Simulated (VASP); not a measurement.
# Hf2S (P1) in VASP: a series of runs

Runs on Hf2S. Level: PBEsol. Tasks: single point.

Program: VASP 6.6.1. These are calculated values, not measurements. Logs are shortened: lines on timing, memory, paths and dates and some standing lists are left out, and cuts for length are marked.

### Step 1. The cell of the first run

The typed cell holds 6 atoms: a = 3.436 Å, b = 3.394 Å, c = 11.775 Å, α = 91.09°, β = 89.83°, γ = 121.41°.

### Step 2. Single point, PBEsol (atoms moved at random and the cell strained at random)

The input, INCAR:

```
PREC = Accurate
ENCUT = 520
EDIFF = 1E-7
ISMEAR = 0
SIGMA = 0.1
LREAL = False
LASPH = True
NELM = 60
ALGO = Normal
ISIF = 2
LWAVE = False
LCHARG = False
GGA = PS
NBANDS = 35
```

The input, KPOINTS:

```
Automatic mesh
0
Gamma
  10 10 4
```

The input, POSCAR:

```
Hf2S
1.0
    3.4363369330     -0.0295454132      0.0047996584
   -1.7437555449      2.9111112440     -0.0324451211
    0.0166671570     -0.1204750172     11.7742048565
Hf S
4 2
Direct
    0.6680408400      0.3663716988      0.9160993444
    0.3010096856      0.6583517534      0.3936002632
    0.6361825309      0.3260735861      0.5951790886
    0.3706958420      0.6491595811      0.1036139297
    0.0591749787      0.0764440588      0.7478606732
    0.0184483519      0.0445396279      0.2424355341
```

Potentials or basis: VASP PAW PBE potentials, release 64 (Hf_pv, S).

Command:

```
cat potpaw_PBE.64/Hf_pv/POTCAR potpaw_PBE.64/S/POTCAR > POTCAR
mpirun -np 1 vasp_std > vasp.out
```

OUTCAR:

```text
PREC = Accurate
   ENCUT = 520
   EDIFF = 1E-7
   ISMEAR = 0
   LREAL = False
   LASPH = True
   NELM = 60
   ISIF = 2
   GGA = PS

 ion  position               nearest neighbor table
   1  0.668  0.366  0.916-   5 2.66   4 2.79   5 2.83   5 2.89   4 3.03   4 3.07   3 3.78
   2  0.301  0.658  0.394-   6 2.49   6 2.69   6 2.77   3 3.03   3 3.08   3 3.12   4 3.42
   3  0.636  0.326  0.595-   5 2.48   5 2.72   5 2.79   2 3.03   2 3.08   2 3.12   1 3.78
   4  0.371  0.649  0.104-   6 2.42   6 2.50   6 2.75   1 2.79   1 3.03   1 3.07   2 3.42
   5  0.059  0.076  0.748-   3 2.48   1 2.66   3 2.72   3 2.79   1 2.83   1 2.89
   6  0.018  0.045  0.242-   4 2.42   2 2.49   4 2.50   2 2.69   4 2.75   2 2.77

  LATTYP: Found a triclinic cell.
 ALAT       =     3.3420080287
 B/A-ratio  =     1.7560070741
 C/A-ratio  =     3.5232808815
 COS(alpha) =     0.0076279480
 COS(beta)  =     0.0163767099
 COS(gamma) =     0.8616803347

  Lattice vectors:

 A1 = (   1.6925813881,   2.8815658308,  -0.0276454627)
 A2 = (   5.1289183211,   2.8520204176,  -0.0228458043)
 A3 = (  -0.0166671570,   0.1204750172, -11.7742048565)

Analysis of symmetry for initial positions (statically):
=====================================================================
 Subroutine PRICEL returns:
 Original cell was already a primitive cell.

 Routine SETGRP: Setting up the symmetry group for a
 triclinic supercell.

 Subroutine GETGRP returns: Found  1 space group operations
 (whereof  1 operations were pure point group operations)
 out of a pool of  2 trial point group operations.

The static configuration has the point symmetry C_1 .

Analysis of symmetry for dynamics (positions and initial velocities):
=====================================================================
 Subroutine PRICEL returns:
 Original cell was already a primitive cell.

 Routine SETGRP: Setting up the symmetry group for a
 triclinic supercell.

 Subroutine GETGRP returns: Found  1 space group operations
 (whereof  1 operations were pure point group operations)
 out of a pool of  2 trial point group operations.

The dynamic configuration has the point symmetry C_1 .

 Subroutine INISYM returns: Found  1 space group operations
 (whereof  1 operations are pure point group operations),
 and found     1 'primitive' translations

----------------------------------------------------------------------------------------

                                     Primitive cell

  volume of cell :     117.1647

[... 95 lines left out ...]
   NELM   =     60;   NELMIN=  2; NELMDL= -5     # of ELM steps
   EDIFF  = 0.1E-06   stopping-criterion for ELM
   LREAL  =      F    real-space projection
   EDIFFG = 0.1E-05   stopping-criterion for IOM
   NSW    =      0    number of steps for IOM
   IBRION =     -1    ionic relax: 0-MD 1-quasi-New 2-CG
   NFREE  =      0    steps in history (QN), initial steepest desc. (CG)
   ISIF   =      2    stress and relaxation
   ISYM   =      2    0-nonsym 1-usesym 2-fastsym
   POTIM  = 0.5000    time-step for ionic-motion
   TEBEG  =    0.0;   TEEND  =   0.0 temperature during run
   PSTRESS=    0.0 pullay stress
   NELECT =      52.0000    total number of electrons
   NUPDOWN=      -1.0000    fix difference up-down
   EMIN   =  10.00;   EMAX   =-10.00  energy-range for DOS
   EFERMI =   0.00;   METHOD = LEGACY
   ISMEAR =     0;   SIGMA  =   0.10  broadening in eV -4-tet -1-fermi 0-gaus
   EFERMI_NEDOS =   21; number of points for ismear=-14 and -15
   IALGO  =     38    algorithm
   IMIX   =      4    mixing-type and parameters
     AMIX     =   0.40;   BMIX     =  1.00
     AMIX_MAG =   1.60;   BMIX_MAG =  1.00
  volume/ion in A,a.u.               =      19.53       131.78
  Fermi-wavevector in a.u.,A,eV,Ry     =   1.248754  2.359804 21.216754  1.559387
  Thomas-Fermi vector in A             =   2.382826
   LORBIT       =      0    0 simple, 1 ext, 2 COOP (PROOUT), +10 PAW based schemes
   GGA     = PS    functional components
   LHFCALC =     F    Hartree Fock is set to
   AEXX    =    0.0000 exact exchange contribution
   IVDW    =     0    specifies the selected vdW correction
   LEPSILON=     F    determine dielectric tensor
   LRPA    =     F    only Hartree local field effects (RPA)
 non-spin polarized calculation
 Gauss-broadening in eV      SIGMA  =   0.10
  energy-cutoff  :      520.00
  volume of cell :      117.16
 maximum number of plane-waves:      3178
 NGX is ok and might be reduce to    28
   NGX = 13   NGY = 13   NGZ = 43

 number of electron      51.9999998 magnetization

 Free energy of the ion-electron system (eV)
  ---------------------------------------------------
  ext. energy  EPLUGINS =         0.00000000
  ---------------------------------------------------
  free energy    TOTEN  =       -56.58518888 eV

  energy without entropy =      -56.56999277  energy(sigma->0) =      -56.57759082

 E-fermi :   6.1419     XC(G=0): -11.4296

 val. band max:        6.1391332483   @ k =   0.1000   0.0000  -0.0000
 cond. band min:       6.1436104215   @ k =   0.1000   0.1000   0.2500
 fundamental gap:      0.0044771732
 Fermi energy:         6.1418857192

 k-point     1 :       0.0000    0.0000    0.0000
  band No.  band energies     occupation
      1     -25.1656      2.00000
      2     -25.0694      2.00000
      3     -24.6821      2.00000
      4     -24.6542      2.00000
      5     -24.6466      2.00000
      6     -24.6249      2.00000
[... 901 lines left out ...]
     34       8.8467      0.00000
     35       9.0094      0.00000

 [... further k-points ...]
[... 5 lines left out ...]
  --------------------------------------------------------------------------------------
  -------------------------------------------------------------------------------------
  Total       -3.9749719     -1.0879979      0.0149283      1.0944424      1.0316864     -1.0567247
  in kB      -54.3560429    -14.8779070      0.2041377     14.9660320     14.1078709    -14.4502589
  external PRESSURE =     -23.0099374 kB  Pullay stress =       0.0000000 kB

 VOLUME and BASIS-vectors are now :
 -----------------------------------------------------------------------------
  energy-cutoff  :      520.00
  volume of cell :      117.16
      direct lattice vectors                 reciprocal lattice vectors
     3.436336933 -0.029545413  0.004799658     0.292512245  0.175230194  0.001378905
    -1.743755545  2.911111244 -0.032445121     0.002964165  0.345326304  0.003529222
     0.016667157 -0.120475017 11.774204857    -0.000111072  0.000880154  0.084940588

 POSITION                                       TOTAL-FORCE (eV/Angst)
 -----------------------------------------------------------------------------------
      1.67202      0.93644     10.77766         0.912018     -0.193461     -2.320545
     -0.10707      1.86022      4.61441         0.267673      0.623390      0.345055
      1.62746      0.85874      7.00023         0.673834      0.801072      0.169748
      0.14359      1.86634      1.20069        -1.270785      1.286954     -0.046544
      0.08251      0.13069      8.80327        -0.982026     -0.879779      0.700591
     -0.01023      0.09991      2.85313         0.399286     -1.638177      1.151696
 -----------------------------------------------------------------------------------
    total drift:                                0.000090      0.000156      0.000049

  FREE ENERGIE OF THE ION-ELECTRON SYSTEM (eV)
  ---------------------------------------------------
  free  energy   TOTEN  =       -56.5851888753 eV

  energy  without entropy=      -56.5699927738  energy(sigma->0) =      -56.57759082
```

stdout:

```text
POSCAR found type information on POSCAR HfS
 POSCAR found :  2 types and       6 ions
 scaLAPACK will be used
 -----------------------------------------------------------------------------
|                                                                             |
|                                                                             |
|     You enforced a specific xc type in the INCAR file but a different       |
|     I HOPE YOU KNOW WHAT YOU ARE DOING!                                     |
|                                                                             |
 -----------------------------------------------------------------------------

 LDA part: xc-table for (Slater+PW92), standard interpolation
 POSCAR, INCAR and KPOINTS ok, starting setup
 FFT: planning ... GRIDC
 FFT: planning ... GRID_SOFT
 FFT: planning ... GRID
 WAVECAR not read
 entering main loop
```

It took 11 min on 1 thread of AMD EPYC 9R45 (Zen 5), shared host; peak memory 0.69 GiB.

What came out:

```
Free energy            : -56.5852 eV
Pressure               : -2.3 GPa
Largest force          : 2.501 eV/Å
Band gap on the k mesh : zero (bands 26 and 27 overlap by 0.70 eV)
```

Forces on the atoms (eV/Å):
```
Hf   0.912 -0.193 -2.321
Hf   0.268  0.623  0.345
Hf   0.674  0.801  0.170
Hf  -1.271  1.287 -0.047
S   -0.982 -0.880  0.701
S    0.399 -1.638  1.152
```

Caveat: the cell differs from its parent crystal (atoms moved at random and the cell strained at random); the PAW data sets were made with another functional, which shifts forces and pressure a little; spin-orbit coupling is left out, which moves the levels of the heavy elements.

### Step 3. Single point, PBEsol

The input, INCAR:

```
SYSTEM = Hf2S
  PREC = Accurate
  ENCUT = 520
  EDIFF = 1E-6
  ISMEAR = 0
  SIGMA = 0.1
  LREAL = .False.
  LASPH = .True.
  NELM = 100
  ALGO = Normal
  ISIF = 2
  LWAVE = .False.
  LCHARG = .False.
  GGA = PS
  NBANDS = 35
```

The input, KPOINTS:

```
Automatic mesh
0
Gamma
  1 1 1
  0 0 0
```

POSCAR is that of step 2.

Potentials or basis: VASP PAW PBE potentials, release 64 (Hf_pv, S).

Command:

```
cat potpaw_PBE.64/Hf_pv/POTCAR potpaw_PBE.64/S/POTCAR > POTCAR
mpirun -np 1 vasp_gam > vasp.out
```

Run time: 14 s. Hardware: 1 thread of AMD EPYC 9R45 (Zen 5), shared host; peak memory 0.2 GiB.

It converged, with:

```yaml
Free_energy: -46.0615 eV
Pressure: 25.3 GPa
Largest_force: 4.078 eV/Å
```

Forces on the atoms (eV/Å):
```
Hf  -1.213  0.311 -1.994
Hf  -1.079 -0.803 -3.850
Hf   0.392  0.457  3.355
Hf   1.086 -1.117  2.916
S    0.853 -0.212 -0.677
S   -0.038  1.364  0.249
```

Stress tensor (GPa, compression positive):
```
44.20 -9.44 -3.83
-9.44 17.66  1.98
-3.83  1.98 13.95
```

Levels at points of the mesh, in eV from the Fermi level:
```csv
k point,band 22,band 23,band 24,band 25,band 26,band 27,band 28,band 29,band 30,band 31
"(0.00, 0.00, 0.00)",-2.69,-1.94,-0.88,-0.43,-0.08,0.08,0.18,0.33,0.44,0.59
```

Caveat: the k points lie up to 2.14 Å⁻¹ apart; the PAW data sets were made with another functional, which shifts forces and pressure a little; spin-orbit coupling is left out, which moves the levels of the heavy elements.

### Step 4. Single point, PBEsol

The input, INCAR:

```
PREC = Accurate
ENCUT = 520
EDIFF = 1E-6
ISMEAR = 0
SIGMA = 0.1
LREAL = False
LASPH = True
NELM = 60
ALGO = Normal
ISIF = 2
LWAVE = False
LCHARG = True
GGA = PS
LELF = True
LVHAR = True
NBANDS = 35
```

The input, KPOINTS:

```
regular mesh
0
Gamma
  2 2 1
```

POSCAR is that of step 3.

Command:

```
cat potpaw_PBE.64/Hf_pv/POTCAR potpaw_PBE.64/S/POTCAR > POTCAR
mpirun -np 1 vasp_std > vasp.out
```

Wall time 19 s (1 thread of AMD EPYC 9R45 (Zen 5), shared host); peak memory 0.21 GiB.

The run converged. Its results:

| Item | Value |
| --- | --- |
| Free energy | -56.1736 eV |
| Pressure | -0.3 GPa |
| Largest force | 3.189 eV/Å |
| Band gap on the k mesh | zero (bands 26 and 27 overlap by 0.51 eV) |

Forces in eV/Å, atoms in the order of the input:
```
Hf   0.270  0.127 -3.175
Hf   0.354  0.683 -0.420
Hf   0.671  0.694  1.206
Hf  -0.430  0.703  0.968
S   -0.765 -0.962  0.445
S   -0.099 -1.244  0.975
```

Stress tensor (GPa, compression positive):
```
-8.23  0.51 -0.41
 0.51 -3.94  0.57
-0.41  0.57 11.21
```

Levels at points of the mesh, in eV from the Fermi level:
```csv
k point,band 23,band 24,band 25,band 26,band 27,band 28,band 29,band 30,band 31,band 32
"(0.00, 0.00, 0.00)",-1.26,-0.33,0.15,0.42,0.72,0.82,0.93,1.05,1.27,1.81
"(0.50, 0.00, 0.00)",-1.67,-1.13,-1.07,-0.67,0.00,1.05,1.46,2.59,3.36,3.57
"(0.00, 0.50, 0.00)",-1.45,-1.21,-1.02,-0.57,-0.08,0.83,1.55,2.56,2.99,3.53
"(0.50, 0.50, 0.00)",-1.46,-1.17,-1.01,-0.56,-0.02,1.06,1.15,2.47,3.36,3.49
```

Caveat: the k points lie up to 1.07 Å⁻¹ apart, too coarse for converged energies and pressures of a metal; the PAW data sets were made with another functional, which shifts forces and pressure a little; spin-orbit coupling is left out, which moves the levels of the heavy elements.

### Step 5. Single point, PBEsol

The input, INCAR:

```
SYSTEM = Hf2S
ALGO     = Normal         ! electronic algorithm
EDIFF    = 1E-7           ! SCF threshold, eV
ENCUT    = 520            ! plane-wave cutoff, eV
GGA      = PS             ! functional
ISIF     = 2              ! what is computed and relaxed
ISMEAR   = 0              ! smearing method
LASPH    = .True.         ! aspherical terms in the spheres
LCHARG   = .False.        ! write CHGCAR
LREAL    = .False.        ! projectors in reciprocal space
LWAVE    = .False.        ! write WAVECAR
NBANDS   = 35             ! bands
NELM     = 80             ! most SCF steps
PREC     = Accurate       ! precision mode
SIGMA    = 0.1            ! smearing width, eV
```

The input, KPOINTS:

```
k-points
0
Gamma
  4 4 1
  0 0 0
```

POSCAR is that of step 4.

Command:

```
cat potpaw_PBE.64/Hf_pv/POTCAR potpaw_PBE.64/S/POTCAR > POTCAR
mpirun -np 1 vasp_std > vasp.out
```

It took 40 s on 1 thread of AMD EPYC 9R45 (Zen 5), shared host; peak memory 0.22 GiB.

The run converged. Its results:

* Free energy: -56.4442 eV
* Pressure: -2.0 GPa
* Largest force: 2.410 eV/Å
* Band gap on the k mesh: zero (bands 26 and 27 overlap by 0.66 eV)

Forces in eV/Å, atoms in the order of the input:
```
Hf   0.827 -0.229 -2.252
Hf   0.276  0.607  0.349
Hf   0.656  0.701  0.160
Hf  -1.209  1.190 -0.046
S   -0.898 -0.750  0.660
S    0.349 -1.519  1.129
```

Stress tensor (GPa, compression positive):
```
-5.87  1.55 -1.33
 1.55 -0.82  1.33
-1.33  1.33  0.63
```

Levels at points of the mesh, in eV from the Fermi level:
```tsv
k point	band 24	band 25	band 26	band 27	band 28	band 29
(0.00, 0.00, 0.00)	-0.34	0.18	0.56	0.79	0.90	1.04
(0.50, 0.00, 0.00)	-1.05	-0.93	-0.55	0.00	1.12	1.54
(0.00, 0.50, 0.00)	-1.09	-0.88	-0.45	-0.10	0.89	1.62
(0.50, 0.50, 0.00)	-1.05	-0.88	-0.46	-0.02	1.15	1.23
```

Caveat: the k points lie up to 0.54 Å⁻¹ apart, too coarse for converged energies and pressures of a metal; the PAW data sets were made with another functional, which shifts forces and pressure a little; spin-orbit coupling is left out, which moves the levels of the heavy elements.

### Step 6. Single point, PBEsol

The input, INCAR:

```
PREC = Accurate
ENCUT = 520
EDIFF = 1E-6
ISMEAR = 0
SIGMA = 0.1
LREAL = False
LASPH = True
NELM = 80
ALGO = Normal
ISIF = 2
LWAVE = False
LCHARG = False
GGA = PS
NBANDS = 35
```

The input, KPOINTS:

```
Automatic mesh
0
Gamma
  6 6 2
```

POSCAR is that of step 5.

Potentials or basis: VASP PAW PBE potentials, release 64 (Hf_pv, S).

Command:

```
cat potpaw_PBE.64/Hf_pv/POTCAR potpaw_PBE.64/S/POTCAR > POTCAR
mpirun -np 1 vasp_std > vasp.out
```

Wall time 2 min (1 thread of AMD EPYC 9R45 (Zen 5), shared host); peak memory 0.29 GiB.

The run converged. Its results:

```yaml
Free_energy: -56.5961 eV
Pressure: -2.4 GPa
Largest_force: 2.538 eV/Å
Band_gap_on_the_k_mesh: zero (bands 26 and 27 overlap by 0.65 eV)
```

Forces on the atoms (eV/Å):
```
Hf   0.919 -0.174 -2.359
Hf   0.274  0.619  0.203
Hf   0.675  0.814  0.299
Hf  -1.275  1.284  0.025
S   -0.994 -0.912  0.676
S    0.401 -1.632  1.155
```

Stress tensor (GPa, compression positive):
```
-5.02  1.49 -1.48
 1.49 -1.63  1.44
-1.48  1.44 -0.46
```

Levels at points of the mesh, in eV from the Fermi level:
| k point | band 24 | band 25 | band 26 | band 27 | band 28 | band 29 |
| --- | --- | --- | --- | --- | --- | --- |
| (0.00, 0.00, 0.00) | -0.58 | -0.05 | 0.31 | 0.55 | 0.67 | 0.78 |
| (0.50, 0.00, 0.00) | -1.31 | -1.18 | -0.80 | -0.24 | 0.88 | 1.29 |
| (0.00, 0.50, 0.00) | -1.36 | -1.12 | -0.71 | -0.34 | 0.65 | 1.37 |
| (0.50, 0.50, 0.00) | -1.31 | -1.13 | -0.70 | -0.26 | 0.90 | 0.99 |
| (0.00, 0.00, 0.50) | -0.92 | 0.16 | 0.24 | 0.62 | 0.66 | 0.82 |
| (0.50, 0.00, 0.50) | -1.65 | -1.04 | -0.88 | 0.19 | 0.62 | 1.41 |
| (0.00, 0.50, 0.50) | -1.65 | -1.03 | -0.77 | 0.29 | 0.44 | 1.24 |
| (0.50, 0.50, 0.50) | -1.50 | -1.03 | -0.87 | 0.17 | 0.48 | 1.47 |

Caveat: the PAW data sets were made with another functional, which shifts forces and pressure a little; spin-orbit coupling is left out, which moves the levels of the heavy elements.

### Step 7. Overview

| k mesh | gap on the mesh (eV) | pressure (GPa) | largest force (eV/Å) |
| --- | --- | --- | --- |
| 10 × 10 × 4 | none | -2.3 | 2.50 |
| 1 × 1 × 1 | - | 25.3 | 4.08 |
| 2 × 2 × 1 | none | -0.3 | 3.19 |
| 4 × 4 × 1 | none | -2.0 | 2.41 |
| 6 × 6 × 2 | none | -2.4 | 2.54 |

Alike in all rows: task single point; level PBEsol; potentials or basis VASP PAW PBE potentials, release 64 (Hf_pv, S); no spin polarisation; cell as given; cutoff (eV) 520; smearing gaussian 0.1 eV.

Caveats: some runs use coarse meshes; the PAW data sets were made with another functional, which shifts forces and pressure a little; spin-orbit coupling is left out, which moves the levels of the heavy elements.

Total energies depend on the potentials used, so only differences within one code and one set of settings carry meaning.
